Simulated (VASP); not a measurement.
# Mg12NO in VASP: single point with PBE

Aim: the single point of Mg12NO with PBE.

All numbers are computed with VASP 6.6.1; they aren't measurements. Logs are shortened: lines on timing, memory, paths and dates and some standing lists are left out, and cuts for length are marked.

## (1) The cell of the first run

The cell holds a slab with vacuum, 14 atoms: a = 6.420 Å, b = 6.420 Å, c = 18.213 Å, α = 90.00°, β = 90.00°, γ = 60.00°.

## (2) Single point, PBE

INCAR reads:

```
SYSTEM = Mg12NO
ALGO = Normal
EDIFF = 1E-6
ENCUT = 620
GGA = PE
GGA_COMPAT = .FALSE.
ISIF = 2
ISMEAR = -1
LASPH = .TRUE.
LCHARG = .FALSE.
LREAL = .FALSE.
LWAVE = .FALSE.
NBANDS = 78
NELM = 120
NELMDL = -8
PREC = Accurate
SIGMA = 0.05
```

KPOINTS reads:

```
k-points
0
G
  2 2 1
  0 0 0
```

POSCAR reads:

```
Mg12NO
1.0
    6.4200000000      0.0000000000      0.0000000000
    3.2100000000      5.5598830000      0.0000000000
    0.0000000000      0.0000000000     18.2130400000
Mg N O
12 1 1
Direct
    0.0000000000      0.0000000000      0.0549057159
    0.5000000000      0.0000000000      0.0549057159
    0.0000037321      0.4999925358      0.0549057159
    0.5000037321      0.4999925358      0.0549057159
   -0.2359302250      0.4222031291      0.1871406421
    0.2675949114      0.4316637598      0.2012623922
   -0.2622201928      0.9245338436      0.1970071992
    0.2371405002      0.9862797473      0.2133251780
   -0.0360969385      0.0064929424      0.3445223862
    0.4142510790      0.0050180912      0.3660893514
   -0.0829939887      0.5725300335      0.3317787695
    0.4618578730      0.5454431325      0.3408711561
    0.5417205091      0.2398611625      0.4315095119
    0.5296041338      0.2490160315      0.4984835041
```

Potentials or basis: VASP PAW PBE potentials, release 64 (Mg_sv, N, O).

Command:

```console
$ cat potpaw_PBE.64/Mg_sv/POTCAR potpaw_PBE.64/N/POTCAR potpaw_PBE.64/O/POTCAR > POTCAR
$ mpirun -np 1 vasp_std > vasp.out
```

OUTCAR:

```text
SYSTEM = Mg12NO
   EDIFF = 1E-6
   ENCUT = 620
   GGA = PE
   ISIF = 2
   ISMEAR = -1
   LASPH = .TRUE.
   LREAL = .FALSE.
   NELM = 120
   NELMDL = -8
   PREC = Accurate

 ion  position               nearest neighbor table
   1  0.000  0.000  0.055-
   2  0.500  0.000  0.055-
   3  0.000  0.500  0.055-
   4  0.500  0.500  0.055-
   5  0.764  0.422  0.187-
   6  0.268  0.432  0.201-
   7  0.738  0.925  0.197-
   8  0.237  0.986  0.213-
   9  0.964  0.006  0.345-
  10  0.414  0.005  0.366-
  11  0.917  0.573  0.332-
  12  0.462  0.545  0.341-
  13  0.542  0.240  0.432-  14 1.22
  14  0.530  0.249  0.498-  13 1.22

  LATTYP: Found a hexagonal cell.
 ALAT       =     6.4199999201
 C/A-ratio  =     2.8369221537

  Lattice vectors:

 A1 = (  -3.2100000000,  -5.5598830000,   0.0000000000)
 A2 = (   6.4200000000,   0.0000000000,   0.0000000000)
 A3 = (   0.0000000000,   0.0000000000,  18.2130400000)

Analysis of symmetry for initial positions (statically):
=====================================================================
 Subroutine PRICEL returns:
 Original cell was already a primitive cell.

 Routine SETGRP: Setting up the symmetry group for a
 hexagonal supercell.

 Subroutine GETGRP returns: Found  1 space group operations
 (whereof  1 operations were pure point group operations)
 out of a pool of 24 trial point group operations.

The static configuration has the point symmetry C_1 .

Analysis of symmetry for dynamics (positions and initial velocities):
=====================================================================
 Subroutine PRICEL returns:
 Original cell was already a primitive cell.

 Routine SETGRP: Setting up the symmetry group for a
 hexagonal supercell.

 Subroutine GETGRP returns: Found  1 space group operations
 (whereof  1 operations were pure point group operations)
 out of a pool of 24 trial point group operations.

The dynamic configuration has the point symmetry C_1 .

 Subroutine INISYM returns: Found  1 space group operations
 (whereof  1 operations are pure point group operations),
 and found     1 'primitive' translations

----------------------------------------------------------------------------------------

                                     Primitive cell

  volume of cell :     650.1044

  direct lattice vectors                    reciprocal lattice vectors
     6.420000000  0.000000000  0.000000000     0.155763240 -0.089929950  0.000000000
     3.210000000  5.559883000  0.000000000     0.000000000  0.179859900  0.000000000
     0.000000000  0.000000000 18.213040000     0.000000000  0.000000000  0.054905716

  length of vectors
     6.420000000  6.419999920 18.213040000     0.179859898  0.179859900  0.054905716

  position of ions in fractional coordinates (direct lattice)
     0.000000000  0.000000000  0.054905716
     0.500000000  0.000000000  0.054905716
     0.000003732  0.499992536  0.054905716
     0.500003732  0.499992536  0.054905716
     0.764069775  0.422203129  0.187140642
     0.267594911  0.431663760  0.201262392
     0.737779807  0.924533844  0.197007199
     0.237140500  0.986279747  0.213325178
     0.963903061  0.006492942  0.344522386
     0.414251079  0.005018091  0.366089351
     0.917006011  0.572530034  0.331778769
     0.461857873  0.545443132  0.340871156
     0.541720509  0.239861162  0.431509512
     0.529604134  0.249016031  0.498483504

  ion indices of the primitive-cell ions
   primitive index   ion index
                 1           1
                 2           2
                 3           3
                 4           4
                 5           5
                 6           6
                 7           7
                 8           8
                 9           9
                10          10
                11          11
                12          12
                13          13
                14          14

----------------------------------------------------------------------------------------

 KPOINTS: k-points

Automatic generation of k-mesh.
 Grid dimensions read from file:
 generate k-points for:    2    2    1

 Generating k-lattice:

  Cartesian coordinates                     Fractional coordinates (reciprocal lattice)
     0.077881620 -0.044964975  0.000000000     0.500000000 -0.000000000  0.000000000
     0.000000000  0.089929950  0.000000000     0.000000000  0.500000000  0.000000000
     0.000000000  0.000000000  0.054905716     0.000000000  0.000000000  1.000000000

  Length of vectors
     0.089929949  0.089929950  0.054905716

  Shift w.r.t. Gamma in fractional coordinates (k-lattice)
     0.000000000  0.000000000  0.000000000

 Subroutine IBZKPT returns following result:
 ===========================================

 Found      4 irreducible k-points:

 Following reciprocal coordinates:
            Coordinates               Weight
  0.000000  0.000000  0.000000      1.000000
  0.500000 -0.000000  0.000000      1.000000
  0.500000  0.500000  0.000000      1.000000
  0.000000  0.500000  0.000000      1.000000
   k-points           NKPTS =      4   k-points in BZ     NKDIM =      4   number of bands    NBANDS=     78
   number of dos      NEDOS =    301   number of ions     NIONS =     14
   total plane-waves  NPLWV = 437400
   dimension x,y,z NGX =    54 NGY =   54 NGZ =  150
   dimension x,y,z NGXF=   108 NGYF=  108 NGZF=  300
   ions per type =              12   1   1
   NGX,Y,Z   is equivalent  to a cutoff of  13.98, 13.98, 13.69 a.u.
   NGXF,Y,Z  is equivalent  to a cutoff of  27.97, 27.97, 27.38 a.u.
 SYSTEM =  Mg12NO
   PREC   = accura    normal or accurate (medium, high low for compatibility)
   ISTART =      0    job   : 0-new  1-cont  2-samecut
   ICHARG =      2    charge: 1-file 2-atom 10-const
   ISPIN  =      1    spin polarized calculation?
   LNONCOLLINEAR =      F non collinear calculations
   LSORBIT =      F    spin-orbit coupling
   LASPH  =      T    aspherical Exc in radial PAW
   ENCUT  =  620.0 eV  45.57 Ry    6.75 a.u.  13.03 13.03 36.98*2*pi/ulx,y,z
   NELM   =    120;   NELMIN=  2; NELMDL= -8     # of ELM steps
   EDIFF  = 0.1E-05   stopping-criterion for ELM
   LREAL  =      F    real-space projection
   EDIFFG = 0.1E-04   stopping-criterion for IOM
   NSW    =      0    number of steps for IOM
   IBRION =     -1    ionic relax: 0-MD 1-quasi-New 2-CG
   NFREE  =      0    steps in history (QN), initial steepest desc. (CG)
   ISIF   =      2    stress and relaxation
   ISYM   =      2    0-nonsym 1-usesym 2-fastsym
   POTIM  = 0.5000    time-step for ionic-motion
   TEBEG  =    0.0;   TEEND  =   0.0 temperature during run
   PSTRESS=    0.0 pullay stress
   NELECT =     131.0000    total number of electrons
   NUPDOWN=      -1.0000    fix difference up-down
   EMIN   =  10.00;   EMAX   =-10.00  energy-range for DOS
   EFERMI =   0.00;   METHOD = LEGACY
   ISMEAR =    -1;   SIGMA  =   0.05  broadening in eV -4-tet -1-fermi 0-gaus
   EFERMI_NEDOS =   21; number of points for ismear=-14 and -15
   IALGO  =     38    algorithm
   IMIX   =      4    mixing-type and parameters
     AMIX     =   0.40;   BMIX     =  1.00
     AMIX_MAG =   1.60;   BMIX_MAG =  1.00
  volume/ion in A,a.u.               =      46.44       313.37
  Fermi-wavevector in a.u.,A,eV,Ry     =   0.959778  1.813718 12.533336  0.921174
  Thomas-Fermi vector in A             =   2.089004
   LORBIT       =      0    0 simple, 1 ext, 2 COOP (PROOUT), +10 PAW based schemes
   GGA     = PE    functional components
   LHFCALC =     F    Hartree Fock is set to
   AEXX    =    0.0000 exact exchange contribution
   IVDW    =     0    specifies the selected vdW correction
   LEPSILON=     F    determine dielectric tensor
   LRPA    =     F    only Hartree local field effects (RPA)
 non-spin polarized calculation
  energy-cutoff  :      620.00
  volume of cell :      650.10
 maximum number of plane-waves:     22831
 NGX is ok and might be reduce to    54
   NGX = 27   NGY = 27   NGZ = 73

 number of electron     131.0000073 magnetization

 Free energy of the ion-electron system (eV)
  ---------------------------------------------------
  ext. energy  EPLUGINS =         0.00000000
  ---------------------------------------------------
  free energy    TOTEN  =       -29.19974857 eV

  energy without entropy =      -29.11877919  energy(sigma->0) =      -29.15926388

 E-fermi :  -1.0206     XC(G=0):  -4.9340

 val. band max:       -1.0622976178   @ k =   0.0000   0.5000   0.0000
 cond. band min:      -1.0055190806   @ k =   0.5000  -0.0000   0.0000
 fundamental gap:      0.0567785372
 Fermi energy:        -1.0206107274

 k-point     1 :       0.0000    0.0000    0.0000
  band No.  band energies     occupation
      1     -77.1844      2.00000
      2     -77.1728      2.00000
      3     -77.1699      2.00000
      4     -77.1521      2.00000
      5     -77.1488      2.00000
      6     -77.1459      2.00000
[... 69 lines left out ...]
     76       1.3127      0.00000
     77       1.4163      0.00000

 k-point     2 :       0.5000   -0.0000    0.0000
  band No.  band energies     occupation
      1     -77.1844      2.00000
      2     -77.1727      2.00000
      3     -77.1700      2.00000
      4     -77.1521      2.00000
      5     -77.1488      2.00000
      6     -77.1459      2.00000
[... 69 lines left out ...]
     76       1.7936      0.00000
     77       1.8908      0.00000

 k-point     3 :       0.5000    0.5000    0.0000
  band No.  band energies     occupation
      1     -77.1844      2.00000
      2     -77.1728      2.00000
      3     -77.1699      2.00000
      4     -77.1520      2.00000
      5     -77.1488      2.00000
      6     -77.1459      2.00000
[... 69 lines left out ...]
     76       1.7842      0.00000
     77       1.8980      0.00000

 k-point     4 :       0.0000    0.5000    0.0000
  band No.  band energies     occupation
      1     -77.1844      2.00000
      2     -77.1727      2.00000
      3     -77.1700      2.00000
      4     -77.1520      2.00000
      5     -77.1488      2.00000
      6     -77.1459      2.00000
[... 69 lines left out ...]
     76       1.7593      0.00000
     77       2.0152      0.00000
 [bands above 77 left out]

------------------------ aborting loop because EDIFF is reached ----------------------------------------

  FORCE on cell =-STRESS in cart. coord.  units (eV):
  Direction    XX          YY          ZZ          XY          YZ          ZX
  --------------------------------------------------------------------------------------
  -------------------------------------------------------------------------------------
  Total       -2.4545954     -4.6214155     -0.5624340      0.3969272     -0.0914484      1.8799241
  in kB       -6.0493315    -11.3894428     -1.3861143      0.9782240     -0.2253740      4.6330584
  external PRESSURE =      -6.2749628 kB  Pullay stress =       0.0000000 kB

 VOLUME and BASIS-vectors are now :
 -----------------------------------------------------------------------------
  energy-cutoff  :      620.00
  volume of cell :      650.10
      direct lattice vectors                 reciprocal lattice vectors
     6.420000000  0.000000000  0.000000000     0.155763240 -0.089929950  0.000000000
     3.210000000  5.559883000  0.000000000     0.000000000  0.179859900  0.000000000
     0.000000000  0.000000000 18.213040000     0.000000000  0.000000000  0.054905716

 POSITION                                       TOTAL-FORCE (eV/Angst)
 -----------------------------------------------------------------------------------
      0.00000      0.00000      1.00000         0.178480     -0.109136      0.166023
      3.21000      0.00000      1.00000        -0.431480     -0.098880     -0.028193
      1.60500      2.77990      1.00000        -0.002032      0.092836     -0.151146
      4.81500      2.77990      1.00000        -0.216440      0.416145     -0.228398
      6.26060      2.34740      3.40840        -0.086420      0.077297      0.427671
      3.10360      2.40000      3.66560         0.102781      0.331518     -0.127674
      7.70430      5.14030      3.58810         0.494218     -0.066411      0.204017
      4.68840      5.48360      3.88530        -0.082942     -0.771852     -0.403136
      6.20910      0.03610      6.27480        -0.689761      0.642639      0.238962
      2.67560      0.02790      6.66760         1.117610      0.967207      0.088623
      7.72500      3.18320      6.04270         0.120221     -0.553858      0.156658
      4.71600      3.03260      6.20830        -0.417623     -0.856091      0.327087
      4.24780      1.33360      7.85910        -0.289295     -0.166623     -1.208167
      4.19940      1.38450      9.07890         0.202685      0.095208      0.537674
 -----------------------------------------------------------------------------------
    total drift:                                0.006002      0.006331      0.001649

  FREE ENERGIE OF THE ION-ELECTRON SYSTEM (eV)
  ---------------------------------------------------
  free  energy   TOTEN  =       -29.1997485706 eV

  energy  without entropy=      -29.1187791947  energy(sigma->0) =      -29.15926388
```

It took 13 min on 1 thread of Intel Xeon Platinum 8259CL at 2.50GHz (Skylake/Cascade Lake), shared host; peak memory 0.9 GiB.

What came out:

```
Free energy            : -29.1997 eV
Largest force          : 1.481 eV/Å
Band gap on the k mesh : zero (an odd number of electrons rules out a gap without spin polarisation)
```

Forces on the atoms (eV/Å):
```
Mg   0.178 -0.109  0.166
Mg  -0.431 -0.099 -0.028
Mg  -0.002  0.093 -0.151
Mg  -0.216  0.416 -0.228
Mg  -0.086  0.077  0.428
Mg   0.103  0.332 -0.128
Mg   0.494 -0.066  0.204
Mg  -0.083 -0.772 -0.403
Mg  -0.690  0.643  0.239
Mg   1.118  0.967  0.089
Mg   0.120 -0.554  0.157
Mg  -0.418 -0.856  0.327
N   -0.289 -0.167 -1.208
O    0.203  0.095  0.538
```

Caveat: the k points lie up to 0.57 Å⁻¹ apart, too coarse for converged energies and pressures of a metal; the standard files for N, O and F lose accuracy on very short bonds; there is no dipole correction, which matters where the two faces differ.

The gap in the log of VASP goes by the Fermi energy; the results here count the filled bands.